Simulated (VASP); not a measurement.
A run of VASP 6.6.1:

Contents of INCAR:

```
SYSTEM = TePb2Se
PREC     = Accurate       ! precision mode
ENCUT    = 400            ! plane-wave cutoff, eV
EDIFF    = 1E-6           ! SCF threshold, eV
ISMEAR   = -1             ! smearing method
SIGMA    = 0.05           ! smearing width, eV
LREAL    = .False.        ! projectors in reciprocal space
LASPH    = .True.         ! aspherical terms in the spheres
NELM     = 120            ! most SCF steps
ALGO     = Normal         ! electronic algorithm
ISIF     = 2              ! what is computed and relaxed
LWAVE    = .False.        ! write WAVECAR
LCHARG   = .True.         ! write CHGCAR
GGA      = CA             ! functional
LELF     = .True.         ! ELF
LVHAR    = .True.       
NBANDS   = 28             ! bands
GGA_COMPAT= .False.
```

File KPOINTS:

```
regular mesh
0
Gamma
  4 4 2
  0 0 0
```

Contents of POSCAR:

```
TePb2Se
1.0
    3.0500000000      3.0500000000      0.0000000000
   -3.0500000000      3.0500000000      0.0000000000
    0.0000000000      0.0000000000      6.3975000000
Se Te Pb
1 1 2
Direct
    0.5035170000      0.4990040000      0.0088300000
    0.9964540000      0.9997960000      0.4749250000
    0.0015900000      0.9835230000      0.9916100000
    0.5077820000      0.5057140000      0.4724190000
```

Potentials or basis: VASP PAW LDA potentials, release 64 (Se, Te, Pb_d).

Run with:

```sh
$ cat potpaw_LDA.64/Se/POTCAR potpaw_LDA.64/Te/POTCAR potpaw_LDA.64/Pb_d/POTCAR > POTCAR
$ mpirun -np 1 vasp_std > vasp.out
```

Hardware: 1 thread of Intel(R) Xeon(R) Platinum 8259CL CPU @ 2.50GHz (Skylake/Cascade Lake), with other jobs on the host.

Question: Estimate the wall time of this run.

Answer: Wall time 31 s on 1 thread of Intel(R) Xeon(R) Platinum 8259CL CPU @ 2.50GHz (Skylake/Cascade Lake) (shared host), peak memory 0.18 GiB. Counts: scf iterations 13, k points 20.
